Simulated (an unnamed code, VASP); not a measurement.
B: VASP beside the unnamed code

```
CELL_PARAMETERS angstrom
3.57895 0.00000 0.00000
-1.78947 3.09946 0.00000
0.00000 0.00000 2.19405
ATOMIC_POSITIONS crystal
B 0.00000 0.00000 0.00000
B 0.33333 0.66667 0.50000
B 0.66667 0.33333 0.50000
```

Alike in both runs: task relaxation of cell and atoms; functional PBE; k mesh 6 × 6 × 8; occupations gaussian, width 0.1 eV; no spin polarisation.

|  | VASP | unnamed code |
| --- | --- | --- |
| version | VASP 6.6.1 | unnamed code |
| potentials or method | VASP PAW PBE potentials, release 64 (B), cutoff 600 eV | scalar-relativistic, plane waves, PAW |
| valence electrons in the cell | 9 | 9 |

```csv
,VASP,unnamed code,unnamed code less VASP
"gap on the k mesh at the Fermi level, each at its own relaxed structure (eV)",none,none,-
relaxed volume (Å³/atom),6.13,6.20,+0.072
relaxed cell length with the largest relative difference (Å),1.991,1.912,-0.0787
```

A gap of «none» marks a metal or a gap that the smearing closes.

Noted on VASP's run: the volume moved by over 15 %.
